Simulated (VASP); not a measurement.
# YbB2 (P1) in VASP: single point with PBE

Aim: the single point of YbB2 with PBE.

Everything below comes from runs of VASP 6.6.1. Logs are shortened: lines on timing, memory, paths and dates and some standing lists are left out, and cuts for length are marked.

## Step 1: The cell of the first run

The typed cell holds 3 atoms: a = 3.270 Å, b = 3.270 Å, c = 3.834 Å, α = 88.49°, β = 90.93°, γ = 120.20°.

## Step 2: Single point, PBE (atoms moved at random and the cell strained at random)

Contents of INCAR:

```
ALGO     = Normal         # electronic algorithm
EDIFF    = 1E-7           # SCF threshold, eV
ENCUT    = 520            # plane-wave cutoff, eV
GGA      = PE             # functional
ISIF     = 2              # what is computed and relaxed
ISMEAR   = 0              # smearing method
LASPH    = T              # aspherical terms in the spheres
LCHARG   = F              # write CHGCAR
LREAL    = F              # projectors in reciprocal space
LWAVE    = F              # write WAVECAR
NBANDS   = 22             # bands
NELM     = 60             # most SCF steps
PREC     = Accurate       # precision mode
SIGMA    = 0.05           # smearing width, eV
```

Contents of KPOINTS:

```
k-points
0
Gamma
  12 12 10
```

Contents of POSCAR:

```
YbB2
1.0
    3.2694004299     -0.0058270744     -0.0264047840
   -1.6397466093      2.8292609337      0.0428914166
   -0.0314486219      0.0408304622      3.8340884877
Yb B
1 2
Direct
   -0.0057369064      0.0118762793     -0.0094689597
    0.3198070391      0.6384028441      0.4949328026
    0.6859298673      0.3497208766      0.5145361570
```

Potentials or basis: VASP PAW PBE potentials, release 64 (Yb, B).

Started as:

```sh
$ cat potpaw_PBE.64/Yb/POTCAR potpaw_PBE.64/B/POTCAR > POTCAR
$ mpirun -np 1 vasp_std > vasp.out
```

OUTCAR:

```text
EDIFF = 1E-7
   ENCUT = 520
   GGA = PE
   ISIF = 2
   ISMEAR = 0
   LASPH = T
   LREAL = F
   NELM = 60
   PREC = Accurate

 ion  position               nearest neighbor table
   1  0.994  0.012  0.991-   3 2.55   2 2.57   3 2.64   2 2.65   3 2.68   2 2.69   3 2.72   2 2.72
                             2 2.74   3 2.75   2 2.78   3 2.80
   2  0.320  0.638  0.495-   3 1.80   3 1.86   3 2.01   1 2.57   1 2.65   1 2.69   1 2.72   1 2.74
                             1 2.78
   3  0.686  0.350  0.515-   2 1.80   2 1.86   2 2.01   1 2.55   1 2.64   1 2.68   1 2.72   1 2.75
                             1 2.80

  LATTYP: Found a triclinic cell.
 ALAT       =     3.2703709342
 B/A-ratio  =     0.9968392382
 C/A-ratio  =     1.1724770475
 COS(alpha) =     0.0101791199
 COS(beta)  =     0.0264383291
 COS(gamma) =     0.4986829825

  Lattice vectors:

 A1 = (   1.6397466093,  -2.8292609337,  -0.0428914166)
 A2 = (  -1.6296538206,  -2.8234338593,  -0.0164866326)
 A3 = (   0.0314486219,  -0.0408304622,  -3.8340884877)

Analysis of symmetry for initial positions (statically):
=====================================================================
 Subroutine PRICEL returns:
 Original cell was already a primitive cell.

 Routine SETGRP: Setting up the symmetry group for a
 triclinic supercell.

 Subroutine GETGRP returns: Found  1 space group operations
 (whereof  1 operations were pure point group operations)
 out of a pool of  2 trial point group operations.

The static configuration has the point symmetry C_1 .

Analysis of symmetry for dynamics (positions and initial velocities):
=====================================================================
 Subroutine PRICEL returns:
 Original cell was already a primitive cell.

 Routine SETGRP: Setting up the symmetry group for a
 triclinic supercell.

 Subroutine GETGRP returns: Found  1 space group operations
 (whereof  1 operations were pure point group operations)
 out of a pool of  2 trial point group operations.

The dynamic configuration has the point symmetry C_1 .

 Subroutine INISYM returns: Found  1 space group operations
 (whereof  1 operations are pure point group operations),
 and found     1 'primitive' translations

----------------------------------------------------------------------------------------

                                     Primitive cell

  volume of cell :      35.4223

  direct lattice vectors                    reciprocal lattice vectors
     3.269400430 -0.005827074 -0.026404784     0.306187766  0.177446936  0.000621776
    -1.639746609  2.829260934  0.042891417     0.000600282  0.353854152 -0.003763385
    -0.031448622  0.040830462  3.834088488     0.002101953 -0.002736467  0.260864567

  length of vectors
     3.269512248  3.270370934  3.834434857     0.353890873  0.353874673  0.260887388

  position of ions in fractional coordinates (direct lattice)
     0.994263094  0.011876279  0.990531040
     0.319807039  0.638402844  0.494932803
     0.685929867  0.349720877  0.514536157

  ion indices of the primitive-cell ions
   primitive index   ion index
                 1           1
                 2           2
                 3           3

----------------------------------------------------------------------------------------

 KPOINTS: k-points

Automatic generation of k-mesh.
 Grid dimensions read from file:
 generate k-points for:   12   12   10

 Generating k-lattice:

  Cartesian coordinates                     Fractional coordinates (reciprocal lattice)
     0.025515647  0.014787245  0.000051815     0.083333333 -0.000000000 -0.000000000
     0.000050024  0.029487846 -0.000313615    -0.000000000  0.083333333  0.000000000
     0.000210195 -0.000273647  0.026086457    -0.000000000  0.000000000  0.100000000

  Length of vectors
     0.029490906  0.029489556  0.026088739

  Shift w.r.t. Gamma in fractional coordinates (k-lattice)
     0.000000000  0.000000000  0.000000000

 Subroutine IBZKPT returns following result:
 ===========================================

 Found    724 irreducible k-points:

 Following reciprocal coordinates:
            Coordinates               Weight
  0.000000  0.000000  0.000000      1.000000
  0.083333  0.000000 -0.000000      2.000000
  0.166667  0.000000 -0.000000      2.000000
  0.250000  0.000000 -0.000000      2.000000
  0.333333  0.000000 -0.000000      2.000000
  0.416667  0.000000 -0.000000      2.000000
[... 16 lines left out ...]
  0.250000  0.166667 -0.000000      2.000000
  0.333333  0.166667 -0.000000      2.000000
 [... further k-points ...]
   k-points           NKPTS =    724   k-points in BZ     NKDIM =    724   number of bands    NBANDS=     22
   number of dos      NEDOS =    301   number of ions     NIONS =      3
   total plane-waves  NPLWV =  17280
   dimension x,y,z NGX =    24 NGY =   24 NGZ =   30
   dimension x,y,z NGXF=    48 NGYF=   48 NGZF=   60
   ions per type =               1   2
   NGX,Y,Z   is equivalent  to a cutoff of  12.20, 12.20, 13.01 a.u.
   NGXF,Y,Z  is equivalent  to a cutoff of  24.41, 24.40, 26.01 a.u.
 SYSTEM =  unknown system
   PREC   = accura    normal or accurate (medium, high low for compatibility)
   ISTART =      0    job   : 0-new  1-cont  2-samecut
   ICHARG =      2    charge: 1-file 2-atom 10-const
   ISPIN  =      1    spin polarized calculation?
   LNONCOLLINEAR =      F non collinear calculations
   LSORBIT =      F    spin-orbit coupling
   LASPH  =      T    aspherical Exc in radial PAW
   ENCUT  =  520.0 eV  38.22 Ry    6.18 a.u.   6.08  6.08  7.13*2*pi/ulx,y,z
   NELM   =     60;   NELMIN=  2; NELMDL= -5     # of ELM steps
   EDIFF  = 0.1E-06   stopping-criterion for ELM
   LREAL  =      F    real-space projection
   EDIFFG = 0.1E-05   stopping-criterion for IOM
   NSW    =      0    number of steps for IOM
   IBRION =     -1    ionic relax: 0-MD 1-quasi-New 2-CG
   NFREE  =      0    steps in history (QN), initial steepest desc. (CG)
   ISIF   =      2    stress and relaxation
   ISYM   =      2    0-nonsym 1-usesym 2-fastsym
   POTIM  = 0.5000    time-step for ionic-motion
   TEBEG  =    0.0;   TEEND  =   0.0 temperature during run
   PSTRESS=    0.0 pullay stress
   NELECT =      30.0000    total number of electrons
   NUPDOWN=      -1.0000    fix difference up-down
   EMIN   =  10.00;   EMAX   =-10.00  energy-range for DOS
   EFERMI =   0.00;   METHOD = LEGACY
   ISMEAR =     0;   SIGMA  =   0.05  broadening in eV -4-tet -1-fermi 0-gaus
   EFERMI_NEDOS =   21; number of points for ismear=-14 and -15
   IALGO  =     38    algorithm
   IMIX   =      4    mixing-type and parameters
     AMIX     =   0.40;   BMIX     =  1.00
     AMIX_MAG =   1.60;   BMIX_MAG =  1.00
  volume/ion in A,a.u.               =      11.81        79.68
  Fermi-wavevector in a.u.,A,eV,Ry     =   1.548898  2.926993 32.641539  2.399085
  Thomas-Fermi vector in A             =   2.653782
   LORBIT       =      0    0 simple, 1 ext, 2 COOP (PROOUT), +10 PAW based schemes
   GGA     = PE    functional components
   LHFCALC =     F    Hartree Fock is set to
   AEXX    =    0.0000 exact exchange contribution
   IVDW    =     0    specifies the selected vdW correction
   LEPSILON=     F    determine dielectric tensor
   LRPA    =     F    only Hartree local field effects (RPA)
 non-spin polarized calculation
 Gauss-broadening in eV      SIGMA  =   0.05
  energy-cutoff  :      520.00
  volume of cell :       35.42
 maximum number of plane-waves:       971
   NGX = 13   NGY = 13   NGZ = 15

 number of electron      30.0000000 magnetization

 Free energy of the ion-electron system (eV)
  ---------------------------------------------------
  ext. energy  EPLUGINS =         0.00000000
  ---------------------------------------------------
  free energy    TOTEN  =       -18.02554616 eV

  energy without entropy =      -18.02238184  energy(sigma->0) =      -18.02396400

 E-fermi :   3.9264     XC(G=0): -12.1091

 val. band max:        3.9249985005   @ k =   0.3333   0.2500   0.3000
 cond. band min:       3.9282425890   @ k =   0.2500   0.3333   0.3000
 fundamental gap:      0.0032440885
 Fermi energy:         3.9264346480

 k-point     1 :       0.0000    0.0000    0.0000
  band No.  band energies     occupation
      1     -46.9598      2.00000
      2     -19.1735      2.00000
      3     -18.8423      2.00000
      4     -18.8278      2.00000
      5      -7.0995      2.00000
      6       2.2812      2.00000
[... 14 lines left out ...]
     21      11.0983      0.00000
     22      11.2726      0.00000

 k-point     2 :       0.0833    0.0000   -0.0000
  band No.  band energies     occupation
      1     -46.9558      2.00000
      2     -19.1621      2.00000
      3     -18.8963      2.00000
      4     -18.8541      2.00000
      5      -6.9644      2.00000
      6       2.2598      2.00000
[... 14 lines left out ...]
     21      10.9910      0.00000
     22      11.3928      0.00000

 k-point     3 :       0.1667    0.0000   -0.0000
  band No.  band energies     occupation
      1     -46.9447      2.00000
      2     -19.1313      2.00000
      3     -19.0715      2.00000
      4     -18.8927      2.00000
      5      -6.5751      2.00000
      6       1.5150      2.00000
[... 14 lines left out ...]
     21      11.2598      0.00000
     22      12.0331      0.00000
[... 476 lines left out ...]
 k-point    23 :       0.2500    0.1667   -0.0000
  band No.  band energies     occupation
      1     -46.9086      2.00000
      2     -19.5309      2.00000
      3     -19.1003      2.00000
      4     -19.0218      2.00000
      5      -4.8284      2.00000
      6      -0.6754      2.00000
[... 14 lines left out ...]
     21      12.9512      0.00000
     22      13.9202      0.00000

 k-point    24 :       0.3333    0.1667   -0.0000
  band No.  band energies     occupation
      1     -46.8991      2.00000
      2     -19.6286      2.00000
      3     -19.1689      2.00000
      4     -18.9958      2.00000
      5      -3.9306      2.00000
      6      -1.7925      2.00000
[... 14 lines left out ...]
     21      13.3648      0.00000
     22      14.6155      0.00000

 [... further k-points ...]

------------------------ aborting loop because EDIFF is reached ----------------------------------------

  FORCE on cell =-STRESS in cart. coord.  units (eV):
  Direction    XX          YY          ZZ          XY          YZ          ZX
  --------------------------------------------------------------------------------------
  -------------------------------------------------------------------------------------
  Total       -1.3260508     -0.0939779      0.3489268      0.0515750     -0.7114548      0.5544416
  in kB      -59.9782166     -4.2506889     15.7822064      2.3327724    -32.1796067     25.0777870
  external PRESSURE =     -16.1488997 kB  Pullay stress =       0.0000000 kB

 VOLUME and BASIS-vectors are now :
 -----------------------------------------------------------------------------
  energy-cutoff  :      520.00
  volume of cell :       35.42
      direct lattice vectors                 reciprocal lattice vectors
     3.269400430 -0.005827074 -0.026404784     0.306187766  0.177446936  0.000621776
    -1.639746609  2.829260934  0.042891417     0.000600282  0.353854152 -0.003763385
    -0.031448622  0.040830462  3.834088488     0.002101953 -0.002736467  0.260864567

 POSITION                                       TOTAL-FORCE (eV/Angst)
 -----------------------------------------------------------------------------------
      3.20002      0.06825      3.77204         0.319444     -0.342280      0.512889
     -0.01681      1.82455      1.91655         0.172911      0.752858      0.196983
      1.65294      1.00646      1.96967        -0.492355     -0.410579     -0.709872
 -----------------------------------------------------------------------------------
    total drift:                               -0.000290      0.000256      0.000290

  FREE ENERGIE OF THE ION-ELECTRON SYSTEM (eV)
  ---------------------------------------------------
  free  energy   TOTEN  =       -18.0255461558 eV

  energy  without entropy=      -18.0223818437  energy(sigma->0) =      -18.02396400
```

Run time: 10 min. Hardware: 1 thread of Intel Xeon 6975P-C (Granite Rapids), shared host; peak memory 0.69 GiB.

Results:

```yaml
Free_energy: -18.0255 eV
Pressure: -1.6 GPa
Largest_force: 0.957 eV/Å
Band_gap_on_the_k_mesh: zero (bands 15 and 16 overlap by 1.78 eV)
```

Forces on the atoms (eV/Å):
```
Yb   0.319 -0.342  0.513
B    0.173  0.753  0.197
B   -0.492 -0.411 -0.710
```

Caveat: the cell differs from its parent crystal (atoms moved at random and the cell strained at random); the stress differs along the axes, from -6 to 2 GPa; spin-orbit coupling is left out, which moves the levels of the heavy elements.
